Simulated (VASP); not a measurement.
# TePdS in VASP: settings compared

The runs below take TePdS through single point, with PBE, r2SCAN, HSE06.

All numbers are computed with VASP 6.6.1; they aren't measurements. Logs are shortened: lines on timing, memory, paths and dates and some standing lists are left out, and cuts for length are marked.

### Step 1. The cell of the first run

The cell holds a slab with vacuum, 3 atoms: a = 3.800 Å, b = 3.800 Å, c = 30.180 Å, α = 90.00°, β = 90.00°, γ = 120.00°.

### Step 2. Single point, PBE

Input file INCAR:

```
SYSTEM = TePdS
  PREC = Accurate
  ENCUT = 520
  EDIFF = 1E-7
  ISMEAR = -1
  SIGMA = 0.02
  LREAL = .False.
  LASPH = .True.
  NELM = 80
  ALGO = Normal
  ISIF = 2
  LWAVE = .False.
  LCHARG = .True.
  LDIPOL = .True.
  IDIPOL = 3
  DIPOL = 0.5 0.5 0.298
  GGA = PE
  LELF = .True.
  LVHAR = .True.
  LVACPOTAV = .True.
  NBANDS = 18
```

Input file KPOINTS:

```
Automatic mesh
0
Gamma
  12 12 1
  0 0 0
```

Input file POSCAR:

```
TePdS
1.0
    3.8001845697      0.0000000000      0.0000000000
   -1.9000922849      3.2910563765      0.0000000000
    0.0000000000      0.0000000000     30.1798613056
Pd S Te
1 1 1
Direct
    0.0000000000      0.0000000000      0.3012841434
    0.3333333333      0.6666666667      0.3400539921
    0.6666666667      0.3333333333      0.2532981827
```

Potentials or basis: VASP PAW PBE potentials, release 64 (Pd, S, Te).

Started as:

```sh
$ cat potpaw_PBE.64/Pd/POTCAR potpaw_PBE.64/S/POTCAR potpaw_PBE.64/Te/POTCAR > POTCAR
$ mpirun -np 1 vasp_std > vasp.out
```

OUTCAR:

```text
SYSTEM = TePdS
   PREC = Accurate
   ENCUT = 520
   EDIFF = 1E-7
   ISMEAR = -1
   LREAL = .False.
   LASPH = .True.
   NELM = 80
   ISIF = 2
   GGA = PE

 ion  position               nearest neighbor table
   1  0.000  0.000  0.301-   2 2.49   2 2.49   2 2.49   3 2.63   3 2.63   3 2.63
   2  0.333  0.667  0.340-   1 2.49   1 2.49   1 2.49
   3  0.667  0.333  0.253-   1 2.63   1 2.63   1 2.63

  LATTYP: Found a hexagonal cell.
 ALAT       =     3.8001845697
 C/A-ratio  =     7.9416830294

  Lattice vectors:

 A1 = (   3.8001845697,   0.0000000000,   0.0000000000)
 A2 = (  -1.9000922849,   3.2910563765,   0.0000000000)
 A3 = (   0.0000000000,   0.0000000000,  30.1798613056)

Analysis of symmetry for initial positions (statically):
=====================================================================
 Subroutine PRICEL returns:
 Original cell was already a primitive cell.

 Routine SETGRP: Setting up the symmetry group for a
 hexagonal supercell.

 Subroutine GETGRP returns: Found  6 space group operations
 (whereof  6 operations were pure point group operations)
 out of a pool of 24 trial point group operations.

The static configuration has the point symmetry C_3v.

Analysis of symmetry for dynamics (positions and initial velocities):
=====================================================================
 Subroutine PRICEL returns:
 Original cell was already a primitive cell.

 Routine SETGRP: Setting up the symmetry group for a
 hexagonal supercell.

 Subroutine GETGRP returns: Found  6 space group operations
 (whereof  6 operations were pure point group operations)
 out of a pool of 24 trial point group operations.

The dynamic configuration has the point symmetry C_3v.

 Subroutine INISYM returns: Found  6 space group operations
 (whereof  6 operations are pure point group operations),
 and found     1 'primitive' translations

----------------------------------------------------------------------------------------

                                     Primitive cell

  volume of cell :     377.4481

  direct lattice vectors                    reciprocal lattice vectors
     3.800184570  0.000000000  0.000000000     0.263145114  0.151926902  0.000000000
    -1.900092285  3.291056376  0.000000000     0.000000000  0.303853804  0.000000000
     0.000000000  0.000000000 30.179861306     0.000000000  0.000000000  0.033134678

  length of vectors
     3.800184570  3.800184570 30.179861306     0.303853804  0.303853804  0.033134678

  position of ions in fractional coordinates (direct lattice)
     0.000000000  0.000000000  0.301284143
     0.333333333  0.666666667  0.340053992
     0.666666667  0.333333333  0.253298183

  ion indices of the primitive-cell ions
   primitive index   ion index
                 1           1
                 2           2
                 3           3

----------------------------------------------------------------------------------------

 KPOINTS: Automatic mesh

Automatic generation of k-mesh.
 Grid dimensions read from file:
 generate k-points for:   12   12    1

 Generating k-lattice:

  Cartesian coordinates                     Fractional coordinates (reciprocal lattice)
     0.021928759  0.012660575  0.000000000     0.083333333  0.000000000  0.000000000
     0.000000000  0.025321150  0.000000000     0.000000000  0.083333333  0.000000000
     0.000000000  0.000000000  0.033134678     0.000000000  0.000000000  1.000000000

  Length of vectors
     0.025321150  0.025321150  0.033134678

  Shift w.r.t. Gamma in fractional coordinates (k-lattice)
     0.000000000  0.000000000  0.000000000

 Subroutine IBZKPT returns following result:
 ===========================================

 Found     19 irreducible k-points:

 Following reciprocal coordinates:
            Coordinates               Weight
  0.000000  0.000000  0.000000      1.000000
  0.083333 -0.000000  0.000000      6.000000
  0.166667 -0.000000  0.000000      6.000000
  0.250000 -0.000000  0.000000      6.000000
  0.333333 -0.000000  0.000000      6.000000
  0.416667 -0.000000  0.000000      6.000000
[... 11 lines left out ...]
  0.333333  0.250000  0.000000     12.000000
  0.333333  0.333333  0.000000      2.000000
   k-points           NKPTS =     19   k-points in BZ     NKDIM =     19   number of bands    NBANDS=     18
   number of dos      NEDOS =    301   number of ions     NIONS =      3
   total plane-waves  NPLWV = 175616
   dimension x,y,z NGX =    28 NGY =   28 NGZ =  224
   dimension x,y,z NGXF=    56 NGYF=   56 NGZF=  448
   ions per type =               1   1   1
   NGX,Y,Z   is equivalent  to a cutoff of  12.25, 12.25, 12.34 a.u.
   NGXF,Y,Z  is equivalent  to a cutoff of  24.50, 24.50, 24.68 a.u.
 SYSTEM =  TePdS
   PREC   = accura    normal or accurate (medium, high low for compatibility)
   ISTART =      0    job   : 0-new  1-cont  2-samecut
   ICHARG =      2    charge: 1-file 2-atom 10-const
   ISPIN  =      1    spin polarized calculation?
   LNONCOLLINEAR =      F non collinear calculations
   LSORBIT =      F    spin-orbit coupling
   LASPH  =      T    aspherical Exc in radial PAW
   ENCUT  =  520.0 eV  38.22 Ry    6.18 a.u.   7.07  7.07 56.11*2*pi/ulx,y,z
   NELM   =     80;   NELMIN=  2; NELMDL= -5     # of ELM steps
   EDIFF  = 0.1E-06   stopping-criterion for ELM
   LREAL  =      F    real-space projection
   EDIFFG = 0.1E-05   stopping-criterion for IOM
   NSW    =      0    number of steps for IOM
   IBRION =     -1    ionic relax: 0-MD 1-quasi-New 2-CG
   NFREE  =      0    steps in history (QN), initial steepest desc. (CG)
   ISIF   =      2    stress and relaxation
   ISYM   =      2    0-nonsym 1-usesym 2-fastsym
   POTIM  = 0.5000    time-step for ionic-motion
   TEBEG  =    0.0;   TEEND  =   0.0 temperature during run
   PSTRESS=    0.0 pullay stress
   NELECT =      22.0000    total number of electrons
   NUPDOWN=      -1.0000    fix difference up-down
   EMIN   =  10.00;   EMAX   =-10.00  energy-range for DOS
   EFERMI =   0.00;   METHOD = LEGACY
   ISMEAR =    -1;   SIGMA  =   0.02  broadening in eV -4-tet -1-fermi 0-gaus
   EFERMI_NEDOS =   21; number of points for ismear=-14 and -15
   IALGO  =     38    algorithm
   IMIX   =      4    mixing-type and parameters
     AMIX     =   0.40;   BMIX     =  1.00
     AMIX_MAG =   1.60;   BMIX_MAG =  1.00
  volume/ion in A,a.u.               =     125.82       849.05
  Fermi-wavevector in a.u.,A,eV,Ry     =   0.634741  1.199487  5.481737  0.402896
  Thomas-Fermi vector in A             =   1.698839
   LORBIT       =      0    0 simple, 1 ext, 2 COOP (PROOUT), +10 PAW based schemes
   GGA     = PE    functional components
   LHFCALC =     F    Hartree Fock is set to
   AEXX    =    0.0000 exact exchange contribution
   IVDW    =     0    specifies the selected vdW correction
   LEPSILON=     F    determine dielectric tensor
   LRPA    =     F    only Hartree local field effects (RPA)
 non-spin polarized calculation
  energy-cutoff  :      520.00
  volume of cell :      377.45
 maximum number of plane-waves:     10209
   NGX = 15   NGY = 15   NGZ =113

 number of electron      22.0000002 magnetization

 dipolmoment           0.000000      0.000000      0.101512 electrons x Angstroem

 Free energy of the ion-electron system (eV)
  ---------------------------------------------------
  ext. energy  EPLUGINS =         0.00000000
  ---------------------------------------------------
  free energy    TOTEN  =       -12.92098789 eV

  energy without entropy =      -12.92098759  energy(sigma->0) =      -12.92098774

 E-fermi :  -3.1075     XC(G=0):  -2.2396

 val. band max:       -3.3278569828   @ k =   0.0000   0.0000   0.0000
 cond. band min:      -2.8908391382   @ k =   0.3333   0.3333   0.0000
 fundamental gap:      0.4370178446
 Fermi energy:        -3.1075001811

 k-point     1 :       0.0000    0.0000    0.0000
  band No.  band energies     occupation
      1     -16.3598      2.00000
      2     -14.6227      2.00000
      3      -8.2411      2.00000
      4      -8.2411      2.00000
      5      -8.1142      2.00000
      6      -6.4940      2.00000
[... 10 lines left out ...]
     17       2.2521      0.00000
     18       2.5219      0.00000

 k-point     2 :       0.0833   -0.0000    0.0000
  band No.  band energies     occupation
      1     -16.2950      2.00000
      2     -14.6124      2.00000
      3      -8.2936      2.00000
      4      -8.2039      2.00000
      5      -8.0113      2.00000
      6      -6.5516      2.00000
[... 10 lines left out ...]
     17       2.4486      0.00000
     18       2.6614      0.00000

 k-point     3 :       0.1667   -0.0000    0.0000
  band No.  band energies     occupation
      1     -16.1110      2.00000
      2     -14.5821      2.00000
      3      -8.3319      2.00000
      4      -8.1035      2.00000
      5      -7.8125      2.00000
      6      -6.7517      2.00000
[... 10 lines left out ...]
     17       2.7277      0.00000
     18       2.8677      0.00000

 k-point     4 :       0.2500   -0.0000    0.0000
  band No.  band energies     occupation
      1     -15.8425      2.00000
      2     -14.5313      2.00000
      3      -8.3077      2.00000
      4      -7.9769      2.00000
      5      -7.6319      2.00000
      6      -7.0875      2.00000
[... 10 lines left out ...]
     17       3.0577      0.00000
     18       3.1977      0.00000

 k-point     5 :       0.3333   -0.0000    0.0000
  band No.  band energies     occupation
      1     -15.5566      2.00000
      2     -14.4554      2.00000
      3      -8.3623      2.00000
      4      -7.8799      2.00000
      5      -7.7708      2.00000
      6      -7.0523      2.00000
[... 10 lines left out ...]
     17       3.1921      0.00000
     18       3.8195      0.00000

 k-point     6 :       0.4167   -0.0000    0.0000
  band No.  band energies     occupation
      1     -15.3450      2.00000
      2     -14.3625      2.00000
      3      -8.7429      2.00000
      4      -7.8394      2.00000
      5      -7.6171      2.00000
      6      -6.8559      2.00000
[... 10 lines left out ...]
     17       3.9444      0.00000
     18       4.3280      0.00000

 k-point     7 :       0.5000   -0.0000    0.0000
  band No.  band energies     occupation
      1     -15.2705      2.00000
      2     -14.3139      2.00000
      3      -8.9376      2.00000
      4      -7.8320      2.00000
      5      -7.4249      2.00000
      6      -6.8206      2.00000
[... 10 lines left out ...]
     17       4.0560      0.00000
     18       4.7532      0.00000

 k-point     8 :       0.0833    0.0833    0.0000
  band No.  band energies     occupation
      1     -16.1706      2.00000
      2     -14.5920      2.00000
      3      -8.3250      2.00000
      4      -8.1377      2.00000
      5      -7.8713      2.00000
      6      -6.6430      2.00000
[... 10 lines left out ...]
     17       2.6733      0.00000
     18       2.9690      0.00000
[... 124 lines left out ...]
     17       3.6679      0.00000
     18       4.0440      0.00000

 k-point    15 :       0.3333    0.1667    0.0000
  band No.  band energies     occupation
      1     -15.2953      2.00000
      2     -14.2956      2.00000
      3      -8.5568      2.00000
      4      -7.9435      2.00000
      5      -7.4216      2.00000
      6      -7.0002      2.00000
[... 10 lines left out ...]
     17       4.1646      0.00000
     18       4.3111      0.00000

 k-point    16 :       0.4167    0.1667    0.0000
  band No.  band energies     occupation
      1     -15.2385      2.00000
      2     -14.2412      2.00000
      3      -8.7118      2.00000
      4      -7.9409      2.00000
      5      -7.2895      2.00000
      6      -6.9089      2.00000
[... 10 lines left out ...]
     17       4.3615      0.00000
     18       4.5922      0.00000

 k-point    17 :       0.2500    0.2500    0.0000
  band No.  band energies     occupation
      1     -15.3033      2.00000
      2     -14.2897      2.00000
      3      -8.3724      2.00000
      4      -7.9340      2.00000
      5      -7.4173      2.00000
      6      -7.2467      2.00000
[... 10 lines left out ...]
     17       4.2242      0.00000
     18       4.6445      0.00000

 k-point    18 :       0.3333    0.2500    0.0000
  band No.  band energies     occupation
      1     -15.2225      2.00000
      2     -14.1947      2.00000
      3      -8.4619      2.00000
      4      -7.9521      2.00000
      5      -7.4975      2.00000
      6      -7.0597      2.00000
[... 10 lines left out ...]
     17       4.7233      0.00000
     18       5.0047      0.00000

 k-point    19 :       0.3333    0.3333    0.0000
  band No.  band energies     occupation
      1     -15.1998      2.00000
      2     -14.1506      2.00000
      3      -8.3275      2.00000
      4      -7.9042      2.00000
      5      -7.8179      2.00000
      6      -6.9520      2.00000
[... 10 lines left out ...]
     17       5.1060      0.00000
     18       5.3806      0.00000

------------------------ aborting loop because EDIFF is reached ----------------------------------------

  FORCE on cell =-STRESS in cart. coord.  units (eV):
  Direction    XX          YY          ZZ          XY          YZ          ZX
  --------------------------------------------------------------------------------------
  -------------------------------------------------------------------------------------
  Total       -0.0848537     -0.0848537     -0.0722529      0.0000000      0.0000000      0.0000000
  in kB       -0.3601838     -0.3601838     -0.3066962      0.0000000      0.0000000      0.0000000
  external PRESSURE =      -0.3423546 kB  Pullay stress =       0.0000000 kB

 VOLUME and BASIS-vectors are now :
 -----------------------------------------------------------------------------
  energy-cutoff  :      520.00
  volume of cell :      377.45
      direct lattice vectors                 reciprocal lattice vectors
     3.800184570  0.000000000  0.000000000     0.263145114  0.151926902  0.000000000
    -1.900092285  3.291056376  0.000000000     0.000000000  0.303853804  0.000000000
     0.000000000  0.000000000 30.179861306     0.000000000  0.000000000  0.033134678

 POSITION                                       TOTAL-FORCE (eV/Angst)
 -----------------------------------------------------------------------------------
      0.00000      0.00000      9.09271         0.000000     -0.000000     -0.000128
     -0.00000      2.19404     10.26278         0.000000     -0.000000     -0.022368
      1.90009      1.09702      7.64450        -0.000000      0.000000      0.022496
 -----------------------------------------------------------------------------------
    total drift:                               -0.000000     -0.000000      0.000136

  FREE ENERGIE OF THE ION-ELECTRON SYSTEM (eV)
  ---------------------------------------------------
  free  energy   TOTEN  =       -12.9209878855 eV

  energy  without entropy=      -12.9209875931  energy(sigma->0) =      -12.92098774

 vacuum level on the upper side and lower side of the slab         2.834         1.365
```

Run time: 2.9 min. Hardware: 1 thread of Intel Xeon 6975P-C (Granite Rapids), shared host; peak memory 0.52 GiB.

What came out:

```yaml
Free_energy: -12.9210 eV
Largest_force: 0.022 eV/Å
Band_gap_on_the_k_mesh: 0.44 eV (least direct gap 0.91 eV)
```

Forces in eV/Å, atoms in the order of the input:
```
Pd   0.000  0.000  0.000
S    0.000  0.000 -0.022
Te   0.000  0.000  0.022
```

Levels at points of the mesh, in eV from the valence-band top:
```
           k point  band 9  band 10  band 11  band 12  band 13  band 14
(0.00, 0.00, 0.00)   -0.48     0.00     0.00     2.20     2.20     4.03
(0.50, 0.00, 0.00)   -2.29    -1.83    -1.31     1.42     1.85     4.50
```

Caveat: spin-orbit coupling is left out, which moves the levels of the heavy elements.

### Step 3. Single point, r2SCAN

This run uses another cell than the first one.

Input file POSCAR:

```
TePdS
1.0
    3.7621815167      0.0000000000      0.0000000000
   -1.8810907584      3.2581447671      0.0000000000
    0.0000000000      0.0000000000     30.1798613056
Pd S Te
1 1 1
Direct
    0.0000000000      0.0000000000      0.3011075238
    0.3333333333      0.6666666667      0.3405469110
    0.6666666667      0.3333333333      0.2529818834
```

Input file INCAR.step1:

```
SYSTEM = TePdS
PREC = Accurate
ENCUT = 520
ISMEAR = -1
SIGMA = 0.02
LREAL = .False.
LASPH = .True.
NELM = 100
LDIPOL = .True.
IDIPOL = 3
DIPOL = 0.5 0.5 0.298
NBANDS = 18
GGA = PE
ALGO = Normal
EDIFF = 1E-4
LWAVE = .True.
LCHARG = .False.
```

Input file INCAR.step2:

```
SYSTEM = TePdS
PREC = Accurate
ENCUT = 520
EDIFF = 1E-6
ISMEAR = -1
SIGMA = 0.02
LREAL = .False.
LASPH = .True.
NELM = 100
ALGO = Normal
ISIF = 2
LWAVE = .False.
LCHARG = .False.
LDIPOL = .True.
IDIPOL = 3
DIPOL = 0.5 0.5 0.298
METAGGA = R2SCAN
LMIXTAU = .True.
NBANDS = 18
ISTART = 1
```

Input file KPOINTS:

```
regular mesh
0
Gamma
  12 12 1
  0 0 0
```

Potentials or basis: VASP PAW PBE potentials, release 64 (Pd, S, Te).

Started as:

```sh
$ cat potpaw_PBE.64/Pd/POTCAR potpaw_PBE.64/S/POTCAR potpaw_PBE.64/Te/POTCAR > POTCAR
$ cp INCAR.step1 INCAR
$ mpirun -np 1 vasp_std > vasp.out
$ cp INCAR.step2 INCAR
$ mpirun -np 1 vasp_std > vasp.out
```

It took 10 min on 1 thread of Intel Xeon 6975P-C (Granite Rapids), shared host; peak memory 0.54 GiB.

The run converged. Its results:

```yaml
Free_energy: -56.8847 eV
Largest_force: 0.013 eV/Å
Band_gap_on_the_k_mesh: 0.50 eV (least direct gap 1.12 eV)
```

Forces on the atoms (eV/Å):
```
Pd   0.000  0.000  0.010
S    0.000  0.000 -0.013
Te   0.000  0.000  0.003
```

Levels at points of the mesh, in eV from the valence-band top:
```tsv
k point	band 8	band 9	band 10	band 11	band 12	band 13	band 14	band 15
(0.00, 0.00, 0.00)	-1.91	-0.54	0.00	0.00	2.39	2.39	4.55	5.14
(0.50, 0.00, 0.00)	-3.01	-2.47	-1.91	-1.45	1.57	1.98	4.89	6.22
```

Caveat: the PAW data sets were made with another functional, which shifts forces and pressure a little; spin-orbit coupling is left out, which moves the levels of the heavy elements.

(Continued in part 2 of 2.)
